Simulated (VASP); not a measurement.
# FeNi in VASP: further runs

FeNi is run at these levels: r2SCAN; tasks: single point.

All numbers are computed with VASP 6.6.1; they aren't measurements. Logs are shortened: lines on timing, memory, paths and dates and some standing lists are left out, and cuts for length are marked.

**1. The cell of the first run**

It takes space group Amm2 (No. 38, orthorhombic). Conventional cell: a = 3.949 Å, b = 2.874 Å, c = 3.963 Å, α = 90.00°, β = 90.00°, γ = 90.00°. Within 3.2 Å of Fe (site symmetry mm2) lie 8 Ni at 2.44 to 2.81 Å and 6 Fe at 2.45 to 2.87 Å. Ni (site symmetry mm2) has 8 Fe at 2.44 to 2.81 Å and 6 Ni at 2.45 to 2.87 Å within 3.2 Å.

**2. Single point, r2SCAN, collinear spin, ferromagnetic start**

The input, POSCAR:

```
FeNi
1.0
    1.4370200000     -1.9813100000      0.0000000000
    1.4370200000      1.9813100000      0.0000000000
    0.0000000000      0.0000000000      3.9492900000
Fe Ni
1 1
Direct
    0.0000000000      0.0000000000      0.0000000000
    0.5050471658      0.4949528342      0.5000000000
```

The input, INCAR.step1:

```
ALGO = Normal
EDIFF = 1E-4
ENCUT = 520
GGA = PE
ISMEAR = 1
ISPIN = 2
LASPH = True
LCHARG = False
LMAXMIX = 4
LREAL = False
LWAVE = True
MAGMOM = 3.5 1.5
NBANDS = 20
NELM = 150
PREC = Accurate
SIGMA = 0.1
```

The input, INCAR.step2:

```
ALGO = Normal
EDIFF = 1E-6
ENCUT = 520
ISIF = 2
ISMEAR = 1
ISPIN = 2
ISTART = 1
LASPH = True
LCHARG = False
LMAXMIX = 4
LMIXTAU = True
LORBIT = 11
LREAL = False
LWAVE = False
MAGMOM = 3.5 1.5
METAGGA = R2SCAN
NBANDS = 20
NELM = 150
PREC = Accurate
SIGMA = 0.1
```

The input, KPOINTS:

```
Automatic mesh
0
Gamma
  12 12 7
  0.5 0.5 0
```

Potentials or basis: VASP PAW PBE potentials, release 64 (Fe, Ni).

The run is started by

```
> cat potpaw_PBE.64/Fe/POTCAR potpaw_PBE.64/Ni/POTCAR > POTCAR
> cp INCAR.step1 INCAR
> mpirun -np 1 vasp_std > vasp.out
> cp INCAR.step2 INCAR
> mpirun -np 1 vasp_std > vasp.out
```

OUTCAR:

```text
EDIFF = 1E-6
   ENCUT = 520
   ISIF = 2
   ISMEAR = 1
   ISPIN = 2
   ISTART = 1
   LASPH = True
   LORBIT = 11
   LREAL = False
   METAGGA = R2SCAN
   NELM = 150
   PREC = Accurate

 ion  position               nearest neighbor table
   1  0.000  0.000  0.000-   2 2.44   2 2.44   2 2.44   2 2.44   2 2.78   2 2.78   2 2.81   2 2.81

   2  0.505  0.495  0.500-   1 2.44   1 2.44   1 2.44   1 2.44   1 2.78   1 2.78   1 2.81   1 2.81

  LATTYP: Found a base centered orthorhombic cell.
 ALAT       =     2.8740400000
 B/A-ratio  =     1.3787629956
 C/A-ratio  =     1.3741249252

  Lattice vectors:

 A1 = (   1.4370200000,  -1.9813100000,   0.0000000000)
 A2 = (   1.4370200000,   1.9813100000,   0.0000000000)
 A3 = (   0.0000000000,   0.0000000000,   3.9492900000)

Analysis of symmetry for initial positions (statically):
=====================================================================
 Subroutine PRICEL returns:
 Original cell was already a primitive cell.

 Routine SETGRP: Setting up the symmetry group for a
 base centered orthorhombic supercell.

 Subroutine GETGRP returns: Found  4 space group operations
 (whereof  4 operations were pure point group operations)
 out of a pool of  8 trial point group operations.

The static configuration has the point symmetry C_2v.

Analysis of symmetry for dynamics (positions and initial velocities):
=====================================================================
 Subroutine PRICEL returns:
 Original cell was already a primitive cell.

 Routine SETGRP: Setting up the symmetry group for a
 base centered orthorhombic supercell.

 Subroutine GETGRP returns: Found  4 space group operations
 (whereof  4 operations were pure point group operations)
 out of a pool of  8 trial point group operations.

The dynamic configuration has the point symmetry C_2v.

Analysis of structural, dynamic, and magnetic symmetry:
=====================================================================
 Subroutine PRICEL returns:
 Original cell was already a primitive cell.

 Routine SETGRP: Setting up the symmetry group for a
 base centered orthorhombic supercell.

 Subroutine GETGRP returns: Found  4 space group operations
 (whereof  4 operations were pure point group operations)
 out of a pool of  8 trial point group operations.

The overall configuration has the point symmetry C_2v.

 Subroutine INISYM returns: Found  4 space group operations
 (whereof  4 operations are pure point group operations),
 and found     1 'primitive' translations

----------------------------------------------------------------------------------------

                                     Primitive cell

  volume of cell :      22.4887

  direct lattice vectors                    reciprocal lattice vectors
     1.437020000 -1.981310000  0.000000000     0.347942269 -0.252358288  0.000000000
     1.437020000  1.981310000  0.000000000     0.347942269  0.252358288  0.000000000
     0.000000000  0.000000000  3.949290000     0.000000000  0.000000000  0.253210071

  length of vectors
     2.447573451  2.447573451  3.949290000     0.429823834  0.429823834  0.253210071

  position of ions in fractional coordinates (direct lattice)
     0.000000000  0.000000000  0.000000000
     0.505047166  0.494952834  0.500000000

  ion indices of the primitive-cell ions
   primitive index   ion index
                 1           1
                 2           2

----------------------------------------------------------------------------------------

 KPOINTS: Automatic mesh

Automatic generation of k-mesh.
 Grid dimensions read from file:
 generate k-points for:   12   12    7

 Generating k-lattice:

  Cartesian coordinates                     Fractional coordinates (reciprocal lattice)
     0.028995189 -0.021029857  0.000000000     0.083333333 -0.000000000  0.000000000
     0.028995189  0.021029857  0.000000000    -0.000000000  0.083333333  0.000000000
     0.000000000  0.000000000  0.036172867     0.000000000  0.000000000  0.142857143

  Length of vectors
     0.035818653  0.035818653  0.036172867

  Shift w.r.t. Gamma in fractional coordinates (k-lattice)
     0.500000000  0.500000000  0.000000000

 Subroutine IBZKPT returns following result:
 ===========================================

 Found    168 irreducible k-points:

 Following reciprocal coordinates:
            Coordinates               Weight
  0.041667  0.041667  0.000000      2.000000
  0.125000  0.041667  0.000000      4.000000
  0.208333  0.041667  0.000000      4.000000
  0.291667  0.041667  0.000000      4.000000
  0.375000  0.041667  0.000000      4.000000
  0.458333  0.041667  0.000000      4.000000
[... 16 lines left out ...]
  0.208333  0.208333  0.000000      2.000000
  0.291667  0.208333  0.000000      4.000000
 [... further k-points ...]
   k-points           NKPTS =    168   k-points in BZ     NKDIM =    168   number of bands    NBANDS=     20
   number of dos      NEDOS =    301   number of ions     NIONS =      2
   total plane-waves  NPLWV =   9720
   dimension x,y,z NGX =    18 NGY =   18 NGZ =   30
   dimension x,y,z NGXF=    36 NGYF=   36 NGZF=   60
   ions per type =               1   1
   NGX,Y,Z   is equivalent  to a cutoff of  12.23, 12.23, 12.63 a.u.
   NGXF,Y,Z  is equivalent  to a cutoff of  24.45, 24.45, 25.26 a.u.
 SYSTEM =  unknown system
   PREC   = accura    normal or accurate (medium, high low for compatibility)
   ISTART =      1    job   : 0-new  1-cont  2-samecut
   ICHARG =      0    charge: 1-file 2-atom 10-const
   ISPIN  =      2    spin polarized calculation?
   LNONCOLLINEAR =      F non collinear calculations
   LSORBIT =      F    spin-orbit coupling
   LASPH  =      T    aspherical Exc in radial PAW
   ENCUT  =  520.0 eV  38.22 Ry    6.18 a.u.   4.55  4.55  7.34*2*pi/ulx,y,z
   NELM   =    150;   NELMIN=  2; NELMDL=  0     # of ELM steps
   EDIFF  = 0.1E-05   stopping-criterion for ELM
   LREAL  =      F    real-space projection
   EDIFFG = 0.1E-04   stopping-criterion for IOM
   NSW    =      0    number of steps for IOM
   IBRION =     -1    ionic relax: 0-MD 1-quasi-New 2-CG
   NFREE  =      0    steps in history (QN), initial steepest desc. (CG)
   ISIF   =      2    stress and relaxation
   ISYM   =      2    0-nonsym 1-usesym 2-fastsym
   POTIM  = 0.5000    time-step for ionic-motion
   TEBEG  =    0.0;   TEEND  =   0.0 temperature during run
   PSTRESS=    0.0 pullay stress
   NELECT =      18.0000    total number of electrons
   NUPDOWN=      -1.0000    fix difference up-down
   EMIN   =  10.00;   EMAX   =-10.00  energy-range for DOS
   EFERMI =   0.00;   METHOD = LEGACY
   ISMEAR =     1;   SIGMA  =   0.10  broadening in eV -4-tet -1-fermi 0-gaus
   EFERMI_NEDOS =   21; number of points for ismear=-14 and -15
   IALGO  =     38    algorithm
   IMIX   =      4    mixing-type and parameters
     AMIX     =   0.40;   BMIX     =  1.00
     AMIX_MAG =   1.60;   BMIX_MAG =  1.00
  volume/ion in A,a.u.               =      11.24        75.88
  Fermi-wavevector in a.u.,A,eV,Ry     =   1.520002  2.872388 31.434995  2.310407
  Thomas-Fermi vector in A             =   2.628912
   LORBIT       =     11    0 simple, 1 ext, 2 COOP (PROOUT), +10 PAW based schemes
   METAGGA = R2SCAN    functional components
   LHFCALC =     F    Hartree Fock is set to
   AEXX    =    0.0000 exact exchange contribution
   IVDW    =     0    specifies the selected vdW correction
   LEPSILON=     F    determine dielectric tensor
   LRPA    =     F    only Hartree local field effects (RPA)
 spin polarized calculation
 Methfessel and Paxton  Order N= 1 SIGMA  =   0.10
  energy-cutoff  :      520.00
  volume of cell :       22.49
 maximum number of plane-waves:       627
   NGX =  9   NGY =  9   NGZ = 15

 number of electron      17.9999999 magnetization       3.4653799

 Free energy of the ion-electron system (eV)
  ---------------------------------------------------
  ext. energy  EPLUGINS =         0.00000000
  ---------------------------------------------------
  free energy    TOTEN  =       -26.34295658 eV

  energy without entropy =      -26.34324522  energy(sigma->0) =      -26.34305279

 E-fermi :   7.6841     XC(G=0): -14.2525

 val. band max:        7.6827160130   @ k =   0.2917   0.2083   0.2857
 cond. band min:       7.6874818344   @ k =  -0.4583   0.2917   0.2857
 fundamental gap:      0.0047658214
 Fermi energy:         7.6840858700

 spin component 1

 k-point     1 :       0.0417    0.0417    0.0000
  band No.  band energies     occupation
      1      -1.4702      1.00000
      2       1.9781      1.00000
      3       3.2914      1.00000
      4       4.2708      1.00000
      5       4.4641      1.00000
      6       4.5458      1.00000
[... 12 lines left out ...]
     19      33.7889      0.00000
     20      35.8997      0.00000
[... 507 lines left out ...]
 k-point    24 :       0.2917    0.2083    0.0000
  band No.  band energies     occupation
      1       2.2373      1.00000
      2       3.3680      1.00000
      3       3.4129      1.00000
      4       3.6987      1.00000
      5       3.8133      1.00000
      6       4.8658      1.00000
[... 12 lines left out ...]
     19      28.7056      0.00000
     20      40.8226      0.00000

 [... further k-points ...]

 spin component 2

 k-point     1 :       0.0417    0.0417    0.0000
  band No.  band energies     occupation
      1      -1.8597      1.00000
      2       3.4546      1.00000
      3       5.1231      1.00000
      4       6.0237      1.00000
      5       6.5280      1.00000
      6       6.7764      1.00000
[... 12 lines left out ...]
     19      33.8179      0.00000
     20      36.8119      0.00000
[... 507 lines left out ...]
 k-point    24 :       0.2917    0.2083    0.0000
  band No.  band energies     occupation
      1       2.4204      1.00000
      2       4.8548      1.00000
      3       4.9530      1.00000
      4       5.0841      1.00000
      5       5.7080      1.00000
      6       7.0339      1.00000
[... 12 lines left out ...]
     19      29.3590      0.00000
     20      41.6081      0.00000

 [... further k-points ...]

------------------------ aborting loop because EDIFF is reached ----------------------------------------

  FORCE on cell =-STRESS in cart. coord.  units (eV):
  Direction    XX          YY          ZZ          XY          YZ          ZX
  --------------------------------------------------------------------------------------
  -------------------------------------------------------------------------------------
  Total        0.2711527     -0.1336546     -0.4266223      0.0000000      0.0000000      0.0000000
  in kB       19.3179172     -9.5220460    -30.3941437      0.0000000      0.0000000      0.0000000
  external PRESSURE =      -6.8660908 kB  Pullay stress =       0.0000000 kB

 VOLUME and BASIS-vectors are now :
 -----------------------------------------------------------------------------
  energy-cutoff  :      520.00
  volume of cell :       22.49
      direct lattice vectors                 reciprocal lattice vectors
     1.437020000 -1.981310000  0.000000000     0.347942269 -0.252358288  0.000000000
     1.437020000  1.981310000  0.000000000     0.347942269  0.252358288  0.000000000
     0.000000000  0.000000000  3.949290000     0.000000000  0.000000000  0.253210071

 POSITION                                       TOTAL-FORCE (eV/Angst)
 -----------------------------------------------------------------------------------
      0.00000      0.00000      0.00000         0.000000     -0.025516      0.000000
      1.43702     -0.02000      1.97464         0.000000      0.025516      0.000000
 -----------------------------------------------------------------------------------
    total drift:                                0.000000      0.008425     -0.000000

  FREE ENERGIE OF THE ION-ELECTRON SYSTEM (eV)
  ---------------------------------------------------
  free  energy   TOTEN  =       -26.3429565799 eV

  energy  without entropy=      -26.3432452198  energy(sigma->0) =      -26.34305279

 total charge

# of ion       s       p       d       tot
------------------------------------------
    1        0.485   0.543   6.152   7.180
    2        0.521   0.546   8.329   9.396
--------------------------------------------------
tot          1.006   1.089  14.481  16.576

 magnetization (x)

# of ion       s       p       d       tot
------------------------------------------
    1        0.006  -0.052   2.922   2.876
    2       -0.026  -0.088   0.773   0.659
--------------------------------------------------
tot         -0.020  -0.139   3.694   3.535
```

Run time: 3.7 min. Hardware: 1 thread of Intel Xeon 6975P-C (Granite Rapids), shared host; peak memory 0.23 GiB.

Results:

* Free energy: -26.3430 eV
* Pressure: -0.7 GPa
* Largest force: 0.026 eV/Å
* Net moment: 3.47 μB per cell
* Site moments: Fe +2.88; Ni +0.66 μB
* Valence electrons inside the program's atomic spheres: Fe 7.18; Ni 9.40

Forces on the atoms (eV/Å):
```
Fe   0.000 -0.026  0.000
Ni   0.000  0.026  0.000
```

Caveat: the PAW data sets were made with another functional, which shifts forces and pressure a little.

**3. Single point, r2SCAN, collinear spin, ferromagnetic start**

Edit POSCAR of step 2 so:

```diff
@@ -9,2 +9,2 @@
     0.0000000000      0.0000000000      0.0000000000
-    0.5050471658      0.4949528342      0.5000000000
+    0.5025235829      0.4974764171      0.5000000000
```

The input, INCAR.step1:

```
SYSTEM = FeNi
  PREC = Accurate
  ENCUT = 520
  ISMEAR = 1
  SIGMA = 0.1
  LREAL = .FALSE.
  LASPH = .TRUE.
  NELM = 150
  ISPIN = 2
  MAGMOM = 3.5 1.5
  LMAXMIX = 4
  NBANDS = 20
  GGA = PE
  ALGO = Normal
  EDIFF = 1E-4
  LWAVE = .TRUE.
  LCHARG = .FALSE.
```

The input, INCAR.step2:

```
SYSTEM = FeNi
  PREC = Accurate
  ENCUT = 520
  EDIFF = 1E-6
  ISMEAR = 1
  SIGMA = 0.1
  LREAL = .FALSE.
  LASPH = .TRUE.
  NELM = 150
  ALGO = Normal
  ISIF = 2
  LWAVE = .FALSE.
  LCHARG = .FALSE.
  ISPIN = 2
  MAGMOM = 3.5 1.5
  LORBIT = 11
  LMAXMIX = 4
  METAGGA = R2SCAN
  LMIXTAU = .TRUE.
  NBANDS = 20
  ISTART = 1
```

KPOINTS is that of step 2.

Potentials or basis: VASP PAW PBE potentials, release 64 (Fe, Ni).

The run is started by

```
> cat potpaw_PBE.64/Fe/POTCAR potpaw_PBE.64/Ni/POTCAR > POTCAR
> cp INCAR.step1 INCAR
> mpirun -np 1 vasp_std > vasp.out
> cp INCAR.step2 INCAR
> mpirun -np 1 vasp_std > vasp.out
```

Run time: 3.3 min. Hardware: 1 thread of Intel Xeon 6975P-C (Granite Rapids), shared host; peak memory 0.23 GiB.

It converged, with:

```yaml
Free_energy: -26.3432 eV
Pressure: -0.7 GPa
Largest_force: 0.013 eV/Å
Net_moment: 3.47 μB per cell
Site_moments: Fe +2.88; Ni +0.66 μB
Valence_electrons_inside_the_program's_atomic_spheres: Fe 7.18; Ni 9.40
```

Forces on the atoms (eV/Å):
```
Fe   0.000 -0.013  0.000
Ni   0.000  0.013  0.000
```

Stress tensor (GPa, compression positive):
```
 1.93  0.00  0.00
 0.00 -0.96  0.00
 0.00  0.00 -3.04
```

Levels at points of the mesh, in eV from the Fermi level:
Spin up:
```csv
k point,band 7,band 8,band 9,band 10,band 11,band 12,band 13,band 14,band 15,band 16
"(0.04, 0.04, 0.00)",-2.50,-2.23,-1.59,-1.55,-1.40,0.85,6.64,17.50,18.64,24.38
```
Spin down:
| k point | band 6 | band 7 | band 8 | band 9 | band 10 | band 11 |
| --- | --- | --- | --- | --- | --- | --- |
| (0.04, 0.04, 0.00) | -0.91 | -0.63 | -0.37 | -0.14 | 2.26 | 2.29 |

Caveat: the PAW data sets were made with another functional, which shifts forces and pressure a little.

**4. Single point, r2SCAN, collinear spin, ferromagnetic start**

Edit POSCAR of step 3 so:

```diff
@@ -9,2 +9,2 @@
     0.0000000000      0.0000000000      0.0000000000
-    0.5025235829      0.4974764171      0.5000000000
+    0.5000000000      0.5000000000      0.5000000000
```

The input, INCAR.step1:

```
PREC = Accurate
ENCUT = 520
ISMEAR = 1
SIGMA = 0.1
LREAL = F
LASPH = T
NELM = 150
ISPIN = 2
MAGMOM = 3.5 1.5
LMAXMIX = 4
NBANDS = 20
GGA = PE
ALGO = Normal
EDIFF = 1E-4
LWAVE = T
LCHARG = F
```

The input, INCAR.step2:

```
PREC = Accurate
ENCUT = 520
EDIFF = 1E-6
ISMEAR = 1
SIGMA = 0.1
LREAL = F
LASPH = T
NELM = 150
ALGO = Normal
ISIF = 2
LWAVE = F
LCHARG = F
ISPIN = 2
MAGMOM = 3.5 1.5
LORBIT = 11
LMAXMIX = 4
METAGGA = R2SCAN
LMIXTAU = T
NBANDS = 20
ISTART = 1
```

KPOINTS is that of step 3.

Potentials or basis: VASP PAW PBE potentials, release 64 (Fe, Ni).

The run is started by

```
> cat potpaw_PBE.64/Fe/POTCAR potpaw_PBE.64/Ni/POTCAR > POTCAR
> cp INCAR.step1 INCAR
> mpirun -np 1 vasp_std > vasp.out
> cp INCAR.step2 INCAR
> mpirun -np 1 vasp_std > vasp.out
```

OUTCAR:

```text
PREC = Accurate
   ENCUT = 520
   EDIFF = 1E-6
   ISMEAR = 1
   LREAL = F
   LASPH = T
   NELM = 150
   ISIF = 2
   ISPIN = 2
   LORBIT = 11
   METAGGA = R2SCAN
   ISTART = 1

 ion  position               nearest neighbor table
   1  0.000  0.000  0.000-   2 2.44   2 2.44   2 2.44   2 2.44   2 2.80   2 2.80   2 2.80   2 2.80

   2  0.500  0.500  0.500-   1 2.44   1 2.44   1 2.44   1 2.44   1 2.80   1 2.80   1 2.80   1 2.80

  LATTYP: Found a base centered orthorhombic cell.
 ALAT       =     2.8740400000
[... 1324 lines left out ...]
  external PRESSURE =      -6.9437996 kB  Pullay stress =       0.0000000 kB

 VOLUME and BASIS-vectors are now :
 -----------------------------------------------------------------------------
  energy-cutoff  :      520.00
  volume of cell :       22.49
      direct lattice vectors                 reciprocal lattice vectors
     1.437020000 -1.981310000  0.000000000     0.347942269 -0.252358288  0.000000000
     1.437020000  1.981310000  0.000000000     0.347942269  0.252358288  0.000000000
     0.000000000  0.000000000  3.949290000     0.000000000  0.000000000  0.253210071

 POSITION                                       TOTAL-FORCE (eV/Angst)
 -----------------------------------------------------------------------------------
      0.00000      0.00000      0.00000        -0.000000      0.000000      0.000000
      1.43702      0.00000      1.97464         0.000000     -0.000000      0.000000
 -----------------------------------------------------------------------------------
    total drift:                               -0.000000     -0.000000     -0.000000

  FREE ENERGIE OF THE ION-ELECTRON SYSTEM (eV)
  ---------------------------------------------------
  free  energy   TOTEN  =       -26.3432708209 eV

  energy  without entropy=      -26.3435568233  energy(sigma->0) =      -26.34336615

 total charge

# of ion       s       p       d       tot
------------------------------------------
    1        0.485   0.543   6.152   7.180
    2        0.521   0.546   8.329   9.396
--------------------------------------------------
tot          1.006   1.089  14.481  16.576

 magnetization (x)

# of ion       s       p       d       tot
------------------------------------------
    1        0.006  -0.052   2.922   2.876
    2       -0.026  -0.088   0.773   0.660
--------------------------------------------------
tot         -0.020  -0.139   3.694   3.535
```

It took 3.4 min on 1 thread of Intel Xeon 6975P-C (Granite Rapids), shared host; peak memory 0.24 GiB.

Results:

```
Free energy                                           : -26.3433 eV
Pressure                                              : -0.7 GPa
Net moment                                            : 3.47 μB per cell
Site moments                                          : Fe +2.88; Ni +0.66 μB
Valence electrons inside the program's atomic spheres : Fe 7.18; Ni 9.40
```

Caveat: the PAW data sets were made with another functional, which shifts forces and pressure a little.

**5. The runs side by side**

| cell | gap on the mesh (eV) | pressure (GPa) | moment (μB) | largest force (eV/Å) |
| --- | --- | --- | --- | --- |
| as given, atomic positions A | none | -0.7 | 3.47 | 0.03 |
| as given, atomic positions B | none | -0.7 | 3.47 | 0.01 |
| as given, atomic positions C | none | -0.7 | 3.47 | - |

Alike in all rows: task single point; level r2SCAN; potentials or basis VASP PAW PBE potentials, release 64 (Fe, Ni); spin collinear, ferromagnetic start; k mesh 12 × 12 × 7, shifted; cutoff (eV) 520; smearing methfessel-paxton 0.1 eV.

Caveats: the PAW data sets were made with another functional, which shifts forces and pressure a little.

Total energies depend on the potentials used, so only differences within one code and one set of settings carry meaning.
